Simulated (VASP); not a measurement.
Runs of VASP 6.6.1 on Ir. The structure is that of space group Fm-3m (No. 225), or close to it. The cells are those of the table. 

```csv
task,cell,k mesh,smearing,gap on the mesh (eV),pressure (GPa),relaxed volume (Å³/atom)
single point,"a = 2.697 Å, angles 60.0°, 1 atom",16 × 16 × 16,fermi-dirac 0.15 eV,none,2.6,-
single point,"a = 2.725 Å, angles 60.0°, 1 atom",8 × 8 × 8,gaussian 0.1 eV,none,-8.9,-
single point,"a = 2.695 Å, angles 60.0°, 1 atom",14 × 14 × 14,gaussian 0.1 eV,none,2.6,-
relaxation of cell and atoms,"relaxed from a = 2.695 Å, angles 60.0°, 1 atom",16 × 16 × 16,fermi-dirac 0.15 eV,none,0.0,13.95
relaxation of cell and atoms,"relaxed from a = 2.698 Å, angles 60.0°, 1 atom",14 × 14 × 14,gaussian 0.1 eV,none,0.0,(a)
single point,"a = 2.698 Å, angles 60.0°, 1 atom",8 × 8 × 8,gaussian 0.1 eV,none,2.5,-
```

Alike in all rows: level LDA; potentials or basis VASP PAW LDA potentials, release 64 (Ir); no spin polarisation; cutoff (eV) 500.

Problem. Fill in the values left out.

Solution. (a) 13.93.

Caveats: spin-orbit coupling is left out, which moves the levels of the heavy elements; the cell stands under tension (at least some runs).

A k mesh can miss the band edges, and the runs leave out spin-orbit coupling on Ir.

A gap of «none» marks levels without a gap at the run's occupations.

Wall-clock times: LDA single point (4 runs), 7.2 to 26 s each; LDA cell relaxation (2 runs), 34 to 90 s each. They ran on one MPI rank of Intel Xeon 8259CL. Launch command: `mpirun -np 1 vasp_std > vasp.out`. This isn't a like-for-like benchmark. The hosts were shared with other jobs.
